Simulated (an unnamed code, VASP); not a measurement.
**K3Br in VASP and in the unnamed code**

```
K Br
1.0
     5.82667    0.00000    0.00000
     0.00000    5.82667    0.00000
     0.00000    0.00000    5.82667
K Br
3 1
Direct
  0.00000 0.50000 0.50000
  0.50000 0.00000 0.50000
  0.50000 0.50000 0.00000
  0.00000 0.00000 0.00000
```

Alike in both runs: task relaxation of cell and atoms; functional PBE; k mesh 8 × 8 × 8; occupations gaussian, width 0.1 eV; no spin polarisation.

```csv
,VASP,unnamed code
version,VASP 6.6.1,unnamed code
potentials or method,"VASP PAW PBE potentials, release 64 (K_sv, Br)","scalar-relativistic, plane waves, PAW"
plane-wave cutoff (eV),600,420
valence electrons in the cell,34,34
```

```tsv
	VASP	unnamed code	unnamed code less VASP
gap on the k mesh at the Fermi level, each at its own relaxed structure (eV)	none	none	-
relaxed volume (Å³/atom)	52.05	51.91	-0.142
relaxed length of the cell vector where the two differ most in proportion (Å)	5.927	5.922	-0.0054
```

A gap of «none» marks a metal or a gap that the smearing closes.

Cost of the runs:

- unnamed code: 43 s of wall time on 1 thread of an AMD EPYC 7R43 (Zen 3), started by `dft run input.yaml --threads 1 --pin off --max-ram 2560MiB --backend cpu --events-out ev --progress --plain --runs-dir out`.

Each time is that of a single run on a shared host, so it is rough. The unnamed code's time covers its whole relaxation, of 4 steps. The unnamed code was a development build.
